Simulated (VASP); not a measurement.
# Ga24H3N25: single point with RPBE

The system is Ga24H3N25, a slab with vacuum.

```xyz
52
Lattice="9.5670 0.0000 0.0000 0.0000 10.3700 0.0000 0.0000 0.0000 19.1823" Properties=species:S:1:pos:R:3 pbc="T T T"
Ga    1.5945    0.0000    2.5000
Ga    0.0000    2.5925    3.4206
Ga    0.0002    0.0381    5.4149
Ga    1.5944    2.7870    5.9724
Ga    1.5945    5.1850    2.5000
Ga    0.0000    7.7775    3.4206
Ga    0.0001    5.2270    5.4059
Ga    1.6022    7.9635    5.9537
Ga    4.7835    0.0000    2.5000
Ga    3.1890    2.5925    3.4206
Ga    3.1891    0.0385    5.3738
Ga    4.7833    2.7937    5.9643
Ga    4.7835    5.1850    2.5000
Ga    3.1890    7.7775    3.4206
Ga    3.1822    5.2341    5.3920
Ga    4.7841    7.8384    6.1723
Ga    7.9725    0.0000    2.5000
Ga    6.3780    2.5925    3.4206
Ga    6.3777    0.0392    5.3764
Ga    7.9728    2.7870    5.9725
Ga    7.9725    5.1850    2.5000
Ga    6.3780    7.7775    3.4206
Ga    6.3847    5.2335    5.3926
Ga    7.9653    7.9637    5.9553
N     1.5945    1.9547    2.5000
N     0.0000    4.5472    3.4206
N     0.0001    1.9644    5.3923
N     1.5943    4.5975    6.1936
N     1.5945    7.1397    2.5000
N     0.0000    9.7322    3.4206
N    -0.0001    7.1528    5.3852
N     1.6033    9.7772    6.1912
N     4.7835    1.9547    2.5000
N     3.1890    4.5472    3.4206
N     3.1877    1.9699    5.3866
N     4.7833    4.6066    6.1807
N     4.7835    7.1397    2.5000
N     3.1890    9.7322    3.4206
N     3.1943    7.1571    5.3676
N     4.7833    9.7792    6.1566
N     7.9725    1.9547    2.5000
N     6.3780    4.5472    3.4206
N     6.3794    1.9703    5.3871
N     7.9729    4.5974    6.1937
N     7.9725    7.1397    2.5000
N     6.3780    9.7322    3.4206
N     6.3731    7.1567    5.3690
N     7.9640    9.7774    6.1911
N     4.7573    8.2778    8.1377
H     4.7654    9.3764    7.4758
H     5.5725    8.0787    8.7181
H     3.9190    8.0723    8.6822
```

| Property | Result |
| --- | --- |
| Program | VASP 6.6.1 |
| Task | single point |
| Functional | RPBE |
| Potentials or basis | VASP PAW PBE potentials, release 64 (Ga_d, N, H) |
| Cutoff | 520 eV |
| k mesh | 1 × 1 × 1 |
| Occupations | gaussian, width 0.03 eV |
| Spin | no spin polarisation |

- Largest force: 2.283 eV/Å
- Band gap on the k mesh: 0.79 eV

Forces in eV/Å, atoms in the order of the input:
```
Ga  -0.035  1.601  1.567
Ga   0.000 -0.885 -1.633
Ga   0.001 -0.012  0.078
Ga   0.000 -0.007  0.193
Ga  -0.002  1.639  1.543
Ga  -0.001 -0.929 -1.730
Ga   0.000 -0.015  0.076
Ga  -0.016 -0.009  0.174
Ga   0.003  1.591  1.536
Ga  -0.015 -0.844 -1.650
Ga  -0.009  0.005  0.073
Ga   0.000 -0.005  0.188
Ga   0.000  1.692  1.533
Ga   0.186 -0.953 -1.437
Ga  -0.002 -0.020  0.076
Ga  -0.010 -0.046  0.047
Ga   0.032  1.600  1.570
Ga   0.015 -0.845 -1.649
Ga   0.012  0.003  0.066
Ga   0.002 -0.007  0.194
Ga   0.002  1.638  1.544
Ga  -0.186 -0.950 -1.436
Ga   0.004 -0.016  0.074
Ga   0.012 -0.013  0.173
N    0.003 -0.483  0.332
N    0.000 -0.258 -0.846
N    0.000 -0.022  0.089
N    0.000  0.036  0.232
N   -0.046 -0.466  0.311
N    0.001 -0.215 -0.812
N    0.000 -0.017  0.090
N   -0.005  0.041  0.227
N    0.000 -0.488  0.330
N   -0.017 -0.275 -0.904
N    0.000 -0.024  0.094
N   -0.001  0.029  0.220
N    0.001 -0.495  0.261
N    0.014 -0.220 -0.904
N   -0.003 -0.016  0.065
N   -0.013  0.060  0.177
N   -0.003 -0.482  0.332
N    0.017 -0.274 -0.901
N   -0.001 -0.023  0.093
N    0.000  0.035  0.233
N    0.044 -0.466  0.313
N   -0.016 -0.218 -0.893
N    0.009 -0.015  0.072
N    0.008  0.041  0.231
N   -0.006 -0.018  0.294
H    0.014  0.019  0.016
H    0.017 -0.003  0.033
H   -0.007  0.003  0.044
```

Levels at points of the mesh, in eV from the valence-band top:
```csv
k point,band 216,band 217,band 218,band 219,band 220,band 221,band 222,band 223,band 224,band 225
"(0.00, 0.00, 0.00)",-0.42,-0.33,-0.30,-0.27,0.00,0.79,1.61,1.90,1.91,1.96
```

Wall time 27 min on 1 thread of Intel(R) Xeon(R) Platinum 8259CL CPU @ 2.50GHz (Skylake/Cascade Lake), with other jobs on the host, peak memory 1.5 GiB.

Caveat: the k points lie up to 0.66 Å⁻¹ apart; there is no dipole correction, which matters where the two faces differ; semilocal functionals underestimate gaps, and a narrow one can read as zero; the PAW data sets were made with another functional, which shifts forces and pressure a little.
